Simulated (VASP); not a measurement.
# Mg2O (Fm-3m) in VASP: relaxation of cell and atoms with PBE

Aim: the relaxation of cell and atoms of Mg2O with PBE.

Everything below comes from runs of VASP 6.6.1. Logs are shortened: lines on timing, memory, paths and dates and some standing lists are left out, and cuts for length are marked.

**1. The cell of the first run**

It takes space group Fm-3m (No. 225, cubic). Conventional cell: a = 5.423 Å, b = 5.423 Å, c = 5.423 Å, α = 90.00°, β = 90.00°, γ = 90.00°. Within 3.1 Å of Mg (site symmetry -43m) lie 4 O at 2.35 Å and 6 Mg at 2.71 Å. O (site symmetry m-3m) has 8 Mg at 2.35 Å within 3.1 Å.

The cell was generated, and may not be a known phase.

**2. Relaxation of cell and atoms, PBE**

INCAR

```
SYSTEM = Mg2O
ALGO = Normal ; EDIFF = 1E-7
EDIFFG = -0.08 ; ENCUT = 600
GGA = PE ; GGA_COMPAT = .FALSE.
IBRION = 2 ; ISIF = 3
ISMEAR = 0 ; LASPH = .TRUE.
LCHARG = .FALSE. ; LREAL = .FALSE.
LWAVE = .FALSE. ; NELM = 120
NELMIN = 4 ; NSW = 36
PREC = Accurate ; SIGMA = 0.2
```

KPOINTS

```
k-points
0
G
  6 6 6
  0 0 0
```

POSCAR

```
Mg2O
1.0
    0.0000000000      2.7117424200      2.7117424200
    2.7117424200      0.0000000000      2.7117424200
    2.7117424200      2.7117424200      0.0000000000
Mg O
2 1
Direct
    0.2500000000      0.2500000000      0.2500000000
    0.7500000000      0.7500000000      0.7500000000
    0.0000000000      0.0000000000      0.0000000000
```

Potentials or basis: VASP PAW PBE potentials, release 64 (Mg, O).

On the command line:

```console
$ cat potpaw_PBE.64/Mg/POTCAR potpaw_PBE.64/O/POTCAR > POTCAR
$ mpirun -np 1 vasp_std > vasp.out
```

OUTCAR:

```text
SYSTEM = Mg2O
   EDIFF = 1E-7
   EDIFFG = -0.08
   ENCUT = 600
   GGA = PE
   IBRION = 2
   ISIF = 3
   ISMEAR = 0
   LASPH = .TRUE.
   LREAL = .FALSE.
   NELM = 120
   NELMIN = 4
   NSW = 36
   PREC = Accurate

 ion  position               nearest neighbor table
   1  0.250  0.250  0.250-   3 2.35   3 2.35   3 2.35   3 2.35   2 2.71   2 2.71   2 2.71   2 2.71
                             2 2.71   2 2.71
   2  0.750  0.750  0.750-   3 2.35   3 2.35   3 2.35   3 2.35   1 2.71   1 2.71   1 2.71   1 2.71
                             1 2.71   1 2.71
   3  0.000  0.000  0.000-   2 2.35   2 2.35   2 2.35   1 2.35   2 2.35   1 2.35   1 2.35   1 2.35

  LATTYP: Found a face centered cubic cell.
 ALAT       =     5.4234848400

  Lattice vectors:

 A1 = (   0.0000000000,   2.7117424200,   2.7117424200)
 A2 = (   2.7117424200,   0.0000000000,   2.7117424200)
 A3 = (   2.7117424200,   2.7117424200,   0.0000000000)

Analysis of symmetry for initial positions (statically):
=====================================================================
 Subroutine PRICEL returns:
 Original cell was already a primitive cell.

 Routine SETGRP: Setting up the symmetry group for a
 face centered cubic supercell.

 Subroutine GETGRP returns: Found 48 space group operations
 (whereof 48 operations were pure point group operations)
 out of a pool of 48 trial point group operations.

The static configuration has the point symmetry O_h .

Analysis of symmetry for dynamics (positions and initial velocities):
=====================================================================
 Subroutine PRICEL returns:
 Original cell was already a primitive cell.

 Routine SETGRP: Setting up the symmetry group for a
 face centered cubic supercell.

 Subroutine GETGRP returns: Found 48 space group operations
 (whereof 48 operations were pure point group operations)
 out of a pool of 48 trial point group operations.

The dynamic configuration has the point symmetry O_h .

 Subroutine INISYM returns: Found 48 space group operations
 (whereof 48 operations are pure point group operations),
 and found     1 'primitive' translations

----------------------------------------------------------------------------------------

                                     Primitive cell
[... 349 lines left out ...]
  energy-cutoff  :      600.00
  volume of cell :       39.88
      direct lattice vectors                 reciprocal lattice vectors
     0.000000000  2.711742420  2.711742420    -0.184383294  0.184383294  0.184383294
     2.711742420  0.000000000  2.711742420     0.184383294 -0.184383294  0.184383294
     2.711742420  2.711742420  0.000000000     0.184383294  0.184383294 -0.184383294

 POSITION                                       TOTAL-FORCE (eV/Angst)
 -----------------------------------------------------------------------------------
      1.35587      1.35587      1.35587         0.000000      0.000000      0.000000
      4.06761      4.06761      4.06761         0.000000      0.000000     -0.000000
      0.00000      0.00000      0.00000        -0.000000     -0.000000     -0.000000
 -----------------------------------------------------------------------------------
    total drift:                                0.000000     -0.000000      0.000000

  FREE ENERGIE OF THE ION-ELECTRON SYSTEM (eV)
  ---------------------------------------------------
  free  energy   TOTEN  =       -10.1878618147 eV

  energy  without entropy=      -10.1870717008  energy(sigma->0) =      -10.18746676

--------------------------------------- Ionic step        2  -------------------------------------------

 number of electron      10.0000003 magnetization

 Free energy of the ion-electron system (eV)
  ---------------------------------------------------
  ext. energy  EPLUGINS =         0.00000000
  ---------------------------------------------------
  free energy    TOTEN  =       -10.27601298 eV

  energy without entropy =      -10.27080941  energy(sigma->0) =      -10.27341119

 E-fermi :   5.0078     XC(G=0):  -9.6150

 val. band max:        4.7343124568   @ k =  -0.3333   0.3333   0.1667
 cond. band min:       5.2800399107   @ k =   0.5000   0.0000   0.0000
 fundamental gap:      0.5457274539
 Fermi energy:         5.0078018871

 k-point     1 :       0.0000    0.0000    0.0000
  band No.  band energies     occupation
      1     -14.7247      2.00000
      2      -0.2222      2.00000
      3      -0.1120      2.00000
      4      -0.1120      2.00000
      5      -0.1120      2.00000
      6       9.3209      0.00000
      7       9.3209      0.00000
      8       9.3209      0.00000
      9      12.5729      0.00000
[... 169 lines left out ...]
 k-point    16 :      -0.3333    0.5000    0.1667
  band No.  band energies     occupation
      1     -14.4685      2.00000
      2      -1.7949      2.00000
      3      -1.1218      2.00000
      4      -0.9062      2.00000
      5       4.0921      2.00000
      6       6.7354      0.00000
      7       6.7520      0.00000
      8       7.4378      0.00000
      9      10.4852      0.00000

------------------------ aborting loop because EDIFF is reached ----------------------------------------

  FORCE on cell =-STRESS in cart. coord.  units (eV):
  Direction    XX          YY          ZZ          XY          YZ          ZX
  --------------------------------------------------------------------------------------
  -------------------------------------------------------------------------------------
  Total        0.1859471      0.1859471      0.1859471     -0.0000000      0.0000000      0.0000000
  in kB        6.8387905      6.8387905      6.8387905     -0.0000000      0.0000000      0.0000000
  external PRESSURE =       6.8387905 kB  Pullay stress =       0.0000000 kB

 VOLUME and BASIS-vectors are now :
 -----------------------------------------------------------------------------
  energy-cutoff  :      600.00
  volume of cell :       43.56
      direct lattice vectors                 reciprocal lattice vectors
     0.000000000  2.792738331  2.792738331    -0.179035749  0.179035749  0.179035749
     2.792738331  0.000000000  2.792738331     0.179035749 -0.179035749  0.179035749
     2.792738331  2.792738331  0.000000000     0.179035749  0.179035749 -0.179035749

 POSITION                                       TOTAL-FORCE (eV/Angst)
 -----------------------------------------------------------------------------------
      1.39637      1.39637      1.39637        -0.000000      0.000000      0.000000
      4.18911      4.18911      4.18911        -0.000000     -0.000000     -0.000000
      5.58548      5.58548      5.58548         0.000000      0.000000      0.000000
 -----------------------------------------------------------------------------------
    total drift:                                0.000000     -0.000000      0.000000

  FREE ENERGIE OF THE ION-ELECTRON SYSTEM (eV)
  ---------------------------------------------------
  free  energy   TOTEN  =       -10.2760129780 eV

  energy  without entropy=      -10.2708094105  energy(sigma->0) =      -10.27341119

 reached required accuracy - stopping structural energy minimisation
```

OSZICAR:

```text
N       E                     dE             d eps       ncg     rms          rms(c)
DAV:   1     0.273767749889E+02    0.27377E+02   -0.45602E+03   288   0.104E+03
DAV:   2    -0.985549052927E+01   -0.37232E+02   -0.35602E+02   376   0.139E+02
DAV:   3    -0.119600464416E+02   -0.21046E+01   -0.20989E+01   333   0.376E+01
[... 17 lines left out ...]
DAV:   5    -0.102760343301E+02    0.46687E-03   -0.19021E-03   292   0.342E-01    0.346E-02
DAV:   6    -0.102760350997E+02   -0.76962E-06   -0.55804E-04   297   0.143E-01    0.319E-02
DAV:   7    -0.102760125051E+02    0.22595E-04   -0.13758E-04   296   0.764E-02    0.282E-03
DAV:   8    -0.102760128846E+02   -0.37953E-06   -0.30616E-06   292   0.152E-02    0.405E-04
DAV:   9    -0.102760129780E+02   -0.93405E-07   -0.24685E-08   157   0.142E-03
   2 F= -.10276013E+02 E0= -.10273411E+02  d E =-.881512E-01
```

Wall time 23 s (1 thread of Intel Xeon 8481C, shared host); peak memory 0.18 GiB.

Results:

```yaml
Free_energy: -10.2760 eV
Relaxed_volume: 14.52 Å³/atom
Relaxed_cell: a = 3.950 Å, b = 3.950 Å, c = 3.950 Å, α = 60.00°, β = 60.00°, γ = 60.00°
Space_group_after_relaxing_to_0.1_Å: Fm-3m (No. 225)
Energy_gained_by_relaxing: 29.4 meV/atom
Ionic_steps: 2
Pressure_after_relaxing: 0.7 GPa
Band_gap_on_the_k_mesh: 0.55 eV (least direct gap 0.60 eV)
```

Step by step:
```csv
step,energy change (eV),largest force (eV/Å),pressure (GPa),volume (Å³)
1,0.0000,0.0000,7.46,39.88
2,-0.0882,0.0000,0.68,43.56
```

Final structure:
```
Mg O
1.0
     0.00000    2.79274    2.79274
     2.79274    0.00000    2.79274
     2.79274    2.79274    0.00000
Mg O
2 1
Direct
  0.25000 0.25000 0.25000
  0.75000 0.75000 0.75000
  0.00000 0.00000 0.00000
```

A k mesh can miss the band edges.
